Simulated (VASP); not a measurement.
# In3AgI4 (Pm-3m) in VASP: relaxation of cell and atoms with PBE

Aim: the relaxation of cell and atoms of In3AgI4 with PBE.

Everything below comes from runs of VASP 6.6.1. Logs are shortened: lines on timing, memory, paths and dates and some standing lists are left out, and cuts for length are marked.

## (1) The cell of the first run

The structure is cubic, space group Pm-3m (No. 221). Conventional cell: a = 7.000 Å, b = 7.000 Å, c = 7.000 Å, α = 90.00°, β = 90.00°, γ = 90.00°. Within 4.6 Å of In (site symmetry 4/mmm) lie 6 I at 3.50 Å. Within 4.6 Å of Ag (site symmetry m-3m) lie 6 I at 3.50 Å. I (site symmetry 4/mmm) has 4 In at 3.50 Å and 2 Ag at 3.50 Å within 4.6 Å. I (site symmetry m-3m) has 6 In at 3.50 Å within 4.6 Å.

The cell was generated, and may not be a known phase.

## (2) Relaxation of cell and atoms, PBE

INCAR

```
SYSTEM = In3AgI4
ALGO = Normal ; EDIFF = 1E-6
EDIFFG = -0.04 ; ENCUT = 600
GGA = PE ; IBRION = 2
ISIF = 3 ; ISMEAR = 0
LASPH = .TRUE. ; LCHARG = .FALSE.
LREAL = .FALSE. ; LWAVE = .FALSE.
NELM = 60 ; NSW = 90
PREC = Accurate ; SIGMA = 0.1
```

KPOINTS

```
k-points
0
G
  4 4 4
  0 0 0
```

POSCAR

```
In3AgI4
1.0
    6.9997254110      0.0000000000      0.0000000000
    0.0000000000      6.9997254110      0.0000000000
    0.0000000000      0.0000000000      6.9997254110
In Ag I
3 1 4
Direct
    0.5000000000      0.0000000000      0.0000000000
    0.0000000000      0.5000000000      0.0000000000
    0.0000000000      0.0000000000      0.5000000000
    0.5000000000      0.5000000000      0.5000000000
    0.0000000000      0.5000000000      0.5000000000
    0.5000000000      0.0000000000      0.5000000000
    0.5000000000      0.5000000000      0.0000000000
    0.0000000000      0.0000000000      0.0000000000
```

Potentials or basis: VASP PAW PBE potentials, release 64 (In_d, Ag, I).

Launch:

```bash
cat potpaw_PBE.64/In_d/POTCAR potpaw_PBE.64/Ag/POTCAR potpaw_PBE.64/I/POTCAR > POTCAR
mpirun -np 1 vasp_std > vasp.out
```

OUTCAR:

```text
SYSTEM = In3AgI4
   EDIFF = 1E-6
   EDIFFG = -0.04
   ENCUT = 600
   GGA = PE
   IBRION = 2
   ISIF = 3
   ISMEAR = 0
   LASPH = .TRUE.
   LREAL = .FALSE.
   NELM = 60
   NSW = 90
   PREC = Accurate

 ion  position               nearest neighbor table
   1  0.500  0.000  0.000-   6 3.50   7 3.50   8 3.50   6 3.50   7 3.50   8 3.50
   2  0.000  0.500  0.000-   5 3.50   7 3.50   8 3.50   5 3.50   8 3.50   7 3.50
   3  0.000  0.000  0.500-   5 3.50   6 3.50   8 3.50   8 3.50   5 3.50   6 3.50
   4  0.500  0.500  0.500-   5 3.50   6 3.50   7 3.50   7 3.50   6 3.50   5 3.50
   5  0.000  0.500  0.500-   2 3.50   3 3.50   4 3.50   2 3.50   3 3.50   4 3.50
   6  0.500  0.000  0.500-   1 3.50   3 3.50   4 3.50   1 3.50   4 3.50   3 3.50
   7  0.500  0.500  0.000-   1 3.50   2 3.50   4 3.50   4 3.50   1 3.50   2 3.50
   8  0.000  0.000  0.000-   1 3.50   2 3.50   3 3.50   3 3.50   2 3.50   1 3.50

  LATTYP: Found a simple cubic cell.
 ALAT       =     6.9997254110

  Lattice vectors:

 A1 = (   6.9997254110,   0.0000000000,   0.0000000000)
 A2 = (   0.0000000000,   6.9997254110,   0.0000000000)
 A3 = (   0.0000000000,   0.0000000000,   6.9997254110)

Analysis of symmetry for initial positions (statically):
=====================================================================
 Subroutine PRICEL returns:
 Original cell was already a primitive cell.

 Routine SETGRP: Setting up the symmetry group for a
 simple cubic supercell.

 Subroutine GETGRP returns: Found 48 space group operations
 (whereof 48 operations were pure point group operations)
 out of a pool of 48 trial point group operations.

The static configuration has the point symmetry O_h .

Analysis of symmetry for dynamics (positions and initial velocities):
=====================================================================
 Subroutine PRICEL returns:
 Original cell was already a primitive cell.

 Routine SETGRP: Setting up the symmetry group for a
 simple cubic supercell.

 Subroutine GETGRP returns: Found 48 space group operations
 (whereof 48 operations were pure point group operations)
 out of a pool of 48 trial point group operations.

The dynamic configuration has the point symmetry O_h .

 Subroutine INISYM returns: Found 48 space group operations
 (whereof 48 operations are pure point group operations),
 and found     1 'primitive' translations

----------------------------------------------------------------------------------------

                                     Primitive cell

  volume of cell :     342.9596

  direct lattice vectors                    reciprocal lattice vectors
     6.999725411  0.000000000  0.000000000     0.142862747  0.000000000  0.000000000
     0.000000000  6.999725411  0.000000000     0.000000000  0.142862747  0.000000000
     0.000000000  0.000000000  6.999725411     0.000000000  0.000000000  0.142862747

  length of vectors
     6.999725411  6.999725411  6.999725411     0.142862747  0.142862747  0.142862747

  position of ions in fractional coordinates (direct lattice)
     0.500000000  0.000000000  0.000000000
     0.000000000  0.500000000  0.000000000
     0.000000000  0.000000000  0.500000000
     0.500000000  0.500000000  0.500000000
     0.000000000  0.500000000  0.500000000
     0.500000000  0.000000000  0.500000000
     0.500000000  0.500000000  0.000000000
     0.000000000  0.000000000  0.000000000

  ion indices of the primitive-cell ions
   primitive index   ion index
                 1           1
                 2           2
                 3           3
                 4           4
                 5           5
                 6           6
                 7           7
                 8           8

----------------------------------------------------------------------------------------

 KPOINTS: k-points

Automatic generation of k-mesh.
 Grid dimensions read from file:
 generate k-points for:    4    4    4

 Generating k-lattice:

  Cartesian coordinates                     Fractional coordinates (reciprocal lattice)
     0.035715687  0.000000000  0.000000000     0.250000000  0.000000000  0.000000000
     0.000000000  0.035715687  0.000000000     0.000000000  0.250000000  0.000000000
     0.000000000  0.000000000  0.035715687     0.000000000  0.000000000  0.250000000

  Length of vectors
     0.035715687  0.035715687  0.035715687

  Shift w.r.t. Gamma in fractional coordinates (k-lattice)
     0.000000000  0.000000000  0.000000000

 Subroutine IBZKPT returns following result:
 ===========================================

 Found     10 irreducible k-points:

 Following reciprocal coordinates:
            Coordinates               Weight
  0.000000  0.000000  0.000000      1.000000
  0.250000  0.000000  0.000000      6.000000
  0.500000  0.000000  0.000000      3.000000
  0.250000  0.250000  0.000000     12.000000
  0.500000  0.250000  0.000000     12.000000
  0.500000  0.500000  0.000000      3.000000
  0.250000  0.250000  0.250000      8.000000
  0.500000  0.250000  0.250000     12.000000
  0.500000  0.500000  0.250000      6.000000
  0.500000  0.500000  0.500000      1.000000
   k-points           NKPTS =     10   k-points in BZ     NKDIM =     10   number of bands    NBANDS=     46
   number of dos      NEDOS =    301   number of ions     NIONS =      8
   total plane-waves  NPLWV = 175616
   dimension x,y,z NGX =    56 NGY =   56 NGZ =   56
   dimension x,y,z NGXF=   112 NGYF=  112 NGZF=  112
   ions per type =               3   1   4
   NGX,Y,Z   is equivalent  to a cutoff of  13.30, 13.30, 13.30 a.u.
   NGXF,Y,Z  is equivalent  to a cutoff of  26.60, 26.60, 26.60 a.u.
 SYSTEM =  In3AgI4
   PREC   = accura    normal or accurate (medium, high low for compatibility)
   ISTART =      0    job   : 0-new  1-cont  2-samecut
   ICHARG =      2    charge: 1-file 2-atom 10-const
   ISPIN  =      1    spin polarized calculation?
   LNONCOLLINEAR =      F non collinear calculations
   LSORBIT =      F    spin-orbit coupling
   LASPH  =      T    aspherical Exc in radial PAW
   ENCUT  =  600.0 eV  44.10 Ry    6.64 a.u.  13.98 13.98 13.98*2*pi/ulx,y,z
   NELM   =     60;   NELMIN=  2; NELMDL= -5     # of ELM steps
   EDIFF  = 0.1E-05   stopping-criterion for ELM
   LREAL  =      F    real-space projection
   EDIFFG = -.4E-01   stopping-criterion for IOM
   NSW    =     90    number of steps for IOM
   IBRION =      2    ionic relax: 0-MD 1-quasi-New 2-CG
   NFREE  =      1    steps in history (QN), initial steepest desc. (CG)
   ISIF   =      3    stress and relaxation
   ISYM   =      2    0-nonsym 1-usesym 2-fastsym
   POTIM  = 0.5000    time-step for ionic-motion
   TEBEG  =    0.0;   TEEND  =   0.0 temperature during run
   PSTRESS=    0.0 pullay stress
   NELECT =      78.0000    total number of electrons
   NUPDOWN=      -1.0000    fix difference up-down
   EMIN   =  10.00;   EMAX   =-10.00  energy-range for DOS
   EFERMI =   0.00;   METHOD = LEGACY
   ISMEAR =     0;   SIGMA  =   0.10  broadening in eV -4-tet -1-fermi 0-gaus
   EFERMI_NEDOS =   21; number of points for ismear=-14 and -15
   IALGO  =     38    algorithm
   IMIX   =      4    mixing-type and parameters
     AMIX     =   0.40;   BMIX     =  1.00
     AMIX_MAG =   1.60;   BMIX_MAG =  1.00
  volume/ion in A,a.u.               =      42.87       289.30
  Fermi-wavevector in a.u.,A,eV,Ry     =   0.999291  1.888386 13.586543  0.998583
  Thomas-Fermi vector in A             =   2.131572
   LORBIT       =      0    0 simple, 1 ext, 2 COOP (PROOUT), +10 PAW based schemes
   GGA     = PE    functional components
   LHFCALC =     F    Hartree Fock is set to
   AEXX    =    0.0000 exact exchange contribution
   IVDW    =     0    specifies the selected vdW correction
   LEPSILON=     F    determine dielectric tensor
   LRPA    =     F    only Hartree local field effects (RPA)
 conjugate gradient relaxation of ions
 non-spin polarized calculation
 Gauss-broadening in eV      SIGMA  =   0.10
  energy-cutoff  :      600.00
  volume of cell :      342.96
 maximum number of plane-waves:     11536
 NGX is ok and might be reduce to    56

--------------------------------------- Ionic step        1  -------------------------------------------

 number of electron      78.0000043 magnetization

 Free energy of the ion-electron system (eV)
  ---------------------------------------------------
  ext. energy  EPLUGINS =         0.00000000
  ---------------------------------------------------
  free energy    TOTEN  =       -19.10308588 eV

  energy without entropy =      -19.10066647  energy(sigma->0) =      -19.10187617

------------------------ aborting loop because EDIFF is reached ----------------------------------------

  FORCE on cell =-STRESS in cart. coord.  units (eV):
  Direction    XX          YY          ZZ          XY          YZ          ZX
  --------------------------------------------------------------------------------------
  -------------------------------------------------------------------------------------
  Total       -2.1019298     -2.1019298     -2.1019298     -0.0000000     -0.0000000      0.0000000
  in kB       -9.8194188     -9.8194188     -9.8194188     -0.0000000     -0.0000000      0.0000000
  external PRESSURE =      -9.8194188 kB  Pullay stress =       0.0000000 kB
[... 69 lines left out ...]
  energy  without entropy=      -19.1598495357  energy(sigma->0) =      -19.16107111

--------------------------------------- Ionic step        3  -------------------------------------------

 number of electron      77.9999978 magnetization

 Free energy of the ion-electron system (eV)
  ---------------------------------------------------
  ext. energy  EPLUGINS =         0.00000000
  ---------------------------------------------------
  free energy    TOTEN  =       -19.17893025 eV

  energy without entropy =      -19.17565690  energy(sigma->0) =      -19.17729358

 E-fermi :   3.6549     XC(G=0):  -8.1242

 val. band max:        3.6335206911   @ k =   0.5000   0.5000   0.5000
 cond. band min:       3.7948127101   @ k =   0.2500   0.0000   0.0000
 fundamental gap:      0.1612920191
 Fermi energy:         3.6549008389

 k-point     1 :       0.0000    0.0000    0.0000
  band No.  band energies     occupation
      1     -10.6701      2.00000
      2     -10.6342      2.00000
      3     -10.6342      2.00000
      4     -10.5718      2.00000
      5     -10.5718      2.00000
      6     -10.5718      2.00000
[... 514 lines left out ...]
  FREE ENERGIE OF THE ION-ELECTRON SYSTEM (eV)
  ---------------------------------------------------
  free  energy   TOTEN  =       -19.1789302503 eV

  energy  without entropy=      -19.1756569001  energy(sigma->0) =      -19.17729358

 reached required accuracy - stopping structural energy minimisation
```

Run time: 13 min. Hardware: 1 thread of Intel Xeon 6975P-C (Granite Rapids), shared host; peak memory 0.57 GiB.

What came out:

```
Free energy                           : -19.1789 eV
Relaxed volume                        : 40.02 Å³/atom
Relaxed cell                          : a = 6.841 Å, b = 6.841 Å, c = 6.841 Å, α = 90.00°, β = 90.00°, γ = 90.00°
Space group after relaxing (to 0.1 Å) : Pm-3m (No. 221)
Energy gained by relaxing             : 9.5 meV/atom
Ionic steps                           : 3
Pressure after relaxing               : 0.0 GPa
Band gap on the k mesh                : zero (bands 39 and 40 overlap by 0.46 eV)
```

Step by step:
```
step  energy change (eV)  largest force (eV/Å)  pressure (GPa)  volume (Å³)
   1              0.0000                0.0000           -0.98       342.96
   2             -0.0592                0.0000           -0.48       330.08
   3             -0.0758                0.0000           -0.04       320.19
```

Final structure:
```yaml
crystal:
  lattice:
    - [6.84122, 0.00000, 0.00000]
    - [0.00000, 6.84122, 0.00000]
    - [0.00000, 0.00000, 6.84122]
  atoms:
    - { symbol: In, position: [0.50000, 0.00000, 0.00000] }
    - { symbol: In, position: [0.00000, 0.50000, 0.00000] }
    - { symbol: In, position: [0.00000, 0.00000, 0.50000] }
    - { symbol: Ag, position: [0.50000, 0.50000, 0.50000] }
    - { symbol: I, position: [0.00000, 0.50000, 0.50000] }
    - { symbol: I, position: [0.50000, 0.00000, 0.50000] }
    - { symbol: I, position: [0.50000, 0.50000, 0.00000] }
    - { symbol: I, position: [0.00000, 0.00000, 0.00000] }
```

Levels at points of the mesh, in eV from the Fermi level:
```
           k point  band 37  band 38  band 39  band 40  band 41  band 42
(0.00, 0.00, 0.00)    -2.37    -2.37    -2.37    -0.48     3.74     3.74
(0.50, 0.00, 0.00)    -1.48    -1.40    -1.28     0.88     2.27     2.27
(0.50, 0.50, 0.00)    -0.69    -0.69    -0.66     1.53     1.62     1.90
(0.50, 0.50, 0.50)    -0.02    -0.02    -0.02     0.96     1.18     1.18
```

Caveat: spin-orbit coupling is left out, which moves the levels of the heavy elements.

The gap in the log of VASP goes by the Fermi energy; the results here count the filled bands.